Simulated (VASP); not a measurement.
# Hf4H3 (Cmmm) in VASP: single point with PBE

Aim: the single point of Hf4H3 with PBE.

Program: VASP 6.6.1. These are calculated values, not measurements. Logs are shortened: lines on timing, memory, paths and dates and some standing lists are left out, and cuts for length are marked.

### Step 1. The cell of the first run

It takes space group Cmmm (No. 65, orthorhombic). Conventional cell: a = 6.319 Å, b = 9.271 Å, c = 3.169 Å, α = 90.00°, β = 90.00°, γ = 90.00°. Within 3.0 Å of Hf (site symmetry 2mm) lie 4 H at 2.25 to 2.32 Å. Within 3.0 Å of Hf (site symmetry m2m) lie 5 H at 2.24 to 2.35 Å. Within 3.0 Å of H (site symmetry 2/m) lie 6 Hf at 2.24 to 2.32 Å. H (site symmetry mmm) has 6 Hf at 2.25 to 2.35 Å within 3.0 Å.

The cell was generated, and may not be a known phase.

### Step 2. Single point, PBE

File INCAR:

```
SYSTEM = Hf4H3
PREC     = Accurate       ! precision mode
ENCUT    = 500            ! plane-wave cutoff, eV
EDIFF    = 1E-6           ! SCF threshold, eV
ISMEAR   = 0              ! smearing method
SIGMA    = 0.2            ! smearing width, eV
LREAL    = .FALSE.        ! projectors in reciprocal space
LASPH    = .TRUE.         ! aspherical terms in the spheres
NELM     = 120            ! most SCF steps
ALGO     = Normal         ! electronic algorithm
ISIF     = 2              ! what is computed and relaxed
LWAVE    = .FALSE.        ! write WAVECAR
LCHARG   = .FALSE.        ! write CHGCAR
GGA      = PE             ! functional
NBANDS   = 30             ! bands
GGA_COMPAT= .FALSE.
```

File KPOINTS:

```
regular mesh
0
G
  3 3 5
  0 0 0
```

File POSCAR:

```
Hf4H3
1.0
    3.1594887346     -4.6356959798      0.0000000000
    3.1594887346      4.6356959798      0.0000000000
    0.0000000000      0.0000000000      3.1691648221
Hf H
4 3
Direct
    0.2523060173      0.2523060173      0.5000000000
    0.7476939827      0.7476939827      0.5000000000
    0.7460084332      0.2539915668      0.0000000000
    0.2539915668      0.7460084332      0.0000000000
    0.5000000000      0.0000000000      0.5000000000
    0.0000000000      0.5000000000      0.5000000000
    0.0000000000      0.0000000000      0.0000000000
```

Potentials or basis: VASP PAW PBE potentials, release 64 (Hf_pv, H).

The run is started by

```
> cat potpaw_PBE.64/Hf_pv/POTCAR potpaw_PBE.64/H/POTCAR > POTCAR
> mpirun -np 1 vasp_std > vasp.out
```

OUTCAR:

```text
SYSTEM = Hf4H3
   PREC = Accurate
   ENCUT = 500
   EDIFF = 1E-6
   ISMEAR = 0
   LREAL = .FALSE.
   LASPH = .TRUE.
   NELM = 120
   ISIF = 2
   GGA = PE

 ion  position               nearest neighbor table
   1  0.252  0.252  0.500-   7 2.25   7 2.25   5 2.32   6 2.32   2 3.13   3 3.19   3 3.19   4 3.19
                             4 3.19   2 3.19   4 3.26   3 3.26   3 3.26   4 3.26
   2  0.748  0.748  0.500-   7 2.25   7 2.25   5 2.32   6 2.32   1 3.13   3 3.19   3 3.19   4 3.19
                             4 3.19   1 3.19   4 3.26   3 3.26   3 3.26   4 3.26
   3  0.746  0.254  0.000-   5 2.24   6 2.24   5 2.24   6 2.24   7 2.35   4 3.16   4 3.16   2 3.19
                             2 3.19   1 3.19   1 3.19   1 3.26   2 3.26   1 3.26   2 3.26
   4  0.254  0.746  0.000-   5 2.24   6 2.24   5 2.24   6 2.24   7 2.35   3 3.16   3 3.16   2 3.19
                             2 3.19   1 3.19   1 3.19   1 3.26   2 3.26   1 3.26   2 3.26
   5  0.500  0.000  0.500-   3 2.24   4 2.24   3 2.24   4 2.24   1 2.32   2 2.32
   6  0.000  0.500  0.500-   3 2.24   4 2.24   3 2.24   4 2.24   1 2.32   2 2.32
   7  0.000  0.000  0.000-   1 2.25   2 2.25   1 2.25   2 2.25   3 2.35   4 2.35

  LATTYP: Found a base centered orthorhombic cell.
 ALAT       =     6.3189774692
 B/A-ratio  =     1.4672297860
 C/A-ratio  =     0.5015312743

  Lattice vectors:

 A1 = (   3.1594887346,  -4.6356959798,   0.0000000000)
 A2 = (   3.1594887346,   4.6356959798,   0.0000000000)
 A3 = (   0.0000000000,   0.0000000000,   3.1691648221)

Analysis of symmetry for initial positions (statically):
=====================================================================
 Subroutine PRICEL returns:
 Original cell was already a primitive cell.

 Routine SETGRP: Setting up the symmetry group for a
 base centered orthorhombic supercell.

 Subroutine GETGRP returns: Found  8 space group operations
 (whereof  8 operations were pure point group operations)
 out of a pool of  8 trial point group operations.

The static configuration has the point symmetry D_2h.

Analysis of symmetry for dynamics (positions and initial velocities):
=====================================================================
 Subroutine PRICEL returns:
 Original cell was already a primitive cell.

 Routine SETGRP: Setting up the symmetry group for a
 base centered orthorhombic supercell.

 Subroutine GETGRP returns: Found  8 space group operations
 (whereof  8 operations were pure point group operations)
 out of a pool of  8 trial point group operations.

The dynamic configuration has the point symmetry D_2h.

 Subroutine INISYM returns: Found  8 space group operations
 (whereof  8 operations are pure point group operations),
 and found     1 'primitive' translations
[... 100 lines left out ...]
   POTIM  = 0.5000    time-step for ionic-motion
   TEBEG  =    0.0;   TEEND  =   0.0 temperature during run
   PSTRESS=    0.0 pullay stress
   NELECT =      43.0000    total number of electrons
   NUPDOWN=      -1.0000    fix difference up-down
   EMIN   =  10.00;   EMAX   =-10.00  energy-range for DOS
   EFERMI =   0.00;   METHOD = LEGACY
   ISMEAR =     0;   SIGMA  =   0.20  broadening in eV -4-tet -1-fermi 0-gaus
   EFERMI_NEDOS =   21; number of points for ismear=-14 and -15
   IALGO  =     38    algorithm
   IMIX   =      4    mixing-type and parameters
     AMIX     =   0.40;   BMIX     =  1.00
     AMIX_MAG =   1.60;   BMIX_MAG =  1.00
  volume/ion in A,a.u.               =      13.26        89.50
  Fermi-wavevector in a.u.,A,eV,Ry     =   1.266666  2.393652 21.829770  1.604443
  Thomas-Fermi vector in A             =   2.399855
   LORBIT       =      0    0 simple, 1 ext, 2 COOP (PROOUT), +10 PAW based schemes
   GGA     = PE    functional components
   LHFCALC =     F    Hartree Fock is set to
   AEXX    =    0.0000 exact exchange contribution
   IVDW    =     0    specifies the selected vdW correction
   LEPSILON=     F    determine dielectric tensor
   LRPA    =     F    only Hartree local field effects (RPA)
 non-spin polarized calculation
 Gauss-broadening in eV      SIGMA  =   0.20
  energy-cutoff  :      500.00
  volume of cell :       92.83
 maximum number of plane-waves:      2372
 NGX is ok and might be reduce to    42

 number of electron      42.9999998 magnetization

 Free energy of the ion-electron system (eV)
  ---------------------------------------------------
  ext. energy  EPLUGINS =         0.00000000
  ---------------------------------------------------
  free energy    TOTEN  =       -51.32357427 eV

  energy without entropy =      -51.20141013  energy(sigma->0) =      -51.26249220

 E-fermi :   5.0833     XC(G=0): -11.5107

 val. band max:        5.0809033162   @ k =   0.3333  -0.0000   0.0000
 cond. band min:       5.0965554090   @ k =   0.3333   0.3333   0.0000
 fundamental gap:      0.0156520928
 Fermi energy:         5.0832960563

 k-point     1 :       0.0000    0.0000    0.0000
  band No.  band energies     occupation
      1     -25.8401      2.00000
      2     -25.7524      2.00000
      3     -25.7061      2.00000
      4     -25.2793      2.00000
      5     -25.2761      2.00000
      6     -25.1754      2.00000
[... 385 lines left out ...]
     29       9.9138      0.00000
     30      10.3270      0.00000

------------------------ aborting loop because EDIFF is reached ----------------------------------------

  FORCE on cell =-STRESS in cart. coord.  units (eV):
  Direction    XX          YY          ZZ          XY          YZ          ZX
  --------------------------------------------------------------------------------------
  -------------------------------------------------------------------------------------
  Total       -0.2084684     -0.2286086     -0.6638951      0.0000000      0.0000000      0.0000000
  in kB       -3.5978592     -3.9454497    -11.4578587      0.0000000      0.0000000      0.0000000
  external PRESSURE =      -6.3337225 kB  Pullay stress =       0.0000000 kB

 VOLUME and BASIS-vectors are now :
 -----------------------------------------------------------------------------
  energy-cutoff  :      500.00
  volume of cell :       92.83
      direct lattice vectors                 reciprocal lattice vectors
     3.159488735 -4.635695980  0.000000000     0.158253452 -0.107858669  0.000000000
     3.159488735  4.635695980  0.000000000     0.158253452  0.107858669  0.000000000
     0.000000000  0.000000000  3.169164822     0.000000000  0.000000000  0.315540547

 POSITION                                       TOTAL-FORCE (eV/Angst)
 -----------------------------------------------------------------------------------
      1.59432      0.00000      1.58458         0.026076     -0.000000     -0.000000
      4.72466      0.00000      1.58458        -0.026076     -0.000000      0.000000
      3.15949     -2.28084      0.00000        -0.000000      0.022941     -0.000000
      3.15949      2.28084      0.00000        -0.000000     -0.022941      0.000000
      1.57974     -2.31785      1.58458        -0.000000      0.000000     -0.000000
      1.57974      2.31785      1.58458        -0.000000      0.000000     -0.000000
      0.00000      0.00000      0.00000        -0.000000     -0.000000     -0.000000
 -----------------------------------------------------------------------------------
    total drift:                                0.000000      0.000000      0.000000

  FREE ENERGIE OF THE ION-ELECTRON SYSTEM (eV)
  ---------------------------------------------------
  free  energy   TOTEN  =       -51.3235742680 eV

  energy  without entropy=      -51.2014101292  energy(sigma->0) =      -51.26249220
```

Run time: 22 s. Hardware: 1 thread of Intel Xeon 8481C, shared host; peak memory 0.2 GiB.

What came out:

| Property | Result |
| --- | --- |
| Free energy | -51.3236 eV |
| Pressure | -0.6 GPa |
| Largest force | 0.026 eV/Å |
| Band gap on the k mesh | zero (an odd number of electrons rules out a gap without spin polarisation) |

Forces on the atoms (eV/Å):
```
Hf   0.026  0.000  0.000
Hf  -0.026  0.000  0.000
Hf   0.000  0.023  0.000
Hf   0.000 -0.023  0.000
H    0.000  0.000  0.000
H    0.000  0.000  0.000
H    0.000  0.000  0.000
```

Levels at points of the mesh, in eV from the Fermi level:
```
           k point  band 18  band 19  band 20  band 21  band 22  band 23  band 24  band 25
(0.00, 0.00, 0.00)    -2.13    -1.48     0.48     0.55     0.73     0.98     1.10     1.37
```

Caveat: the k points lie up to 0.40 Å⁻¹ apart, too coarse for converged energies and pressures of a metal; spin-orbit coupling is left out, which moves the levels of the heavy elements; an odd number of electrons without spin polarisation forces a metal; a magnetic or distorted state may lie lower.
